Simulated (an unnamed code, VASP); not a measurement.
**CuO in VASP and in the unnamed code**

```
CELL_PARAMETERS angstrom
2.01717 -2.18189 0.00000
2.01717 2.18189 0.00000
0.00000 0.00000 5.22378
ATOMIC_POSITIONS crystal
Cu 0.50000 0.00000 0.00000
Cu 0.00000 0.50000 0.50000
O 0.50000 0.50000 0.25000
O 0.50000 0.50000 0.75000
```

Change from the starting cell: volume scaled by 1.04.

Alike in both runs: task single point; functional LDA; k mesh 9 × 9 × 5; occupations fermi-dirac, width 0.05 eV; no spin polarisation.

|  | VASP | unnamed code |
| --- | --- | --- |
| version | VASP 6.6.1 | unnamed code |
| potentials or method | VASP PAW LDA potentials, release 64 (Cu, O), cutoff 520 eV | all-electron LAPW, scalar-relativistic |

```tsv
	VASP	unnamed code	unnamed code less VASP
gap on the k mesh at the Fermi level (eV)	none	none	-
pressure (GPa)	-16.3	-16.9	-0.57
traceless stress, the component that is largest in VASP (GPa)	-3.85	-4.06	-0.208
```

LDA's correlation is that of Perdew and Zunger in VASP and of Perdew and Wang (1992) in the unnamed code. A gap of «none» marks a metal or a gap that the smearing closes. The unnamed code ran all-electron here, and VASP with PAW potentials.

Run times:

- unnamed code: 36 s of wall time on 2 threads of an Arm Neoverse N1, started by `dft run input.yaml --threads 2 --pin off --max-ram 8192MiB --backend cpu --events-out ev --progress --plain --runs-dir out`.

Each run was timed once on a shared host, so it is rough. A time includes anything else that the run computed. The unnamed code was a development build.
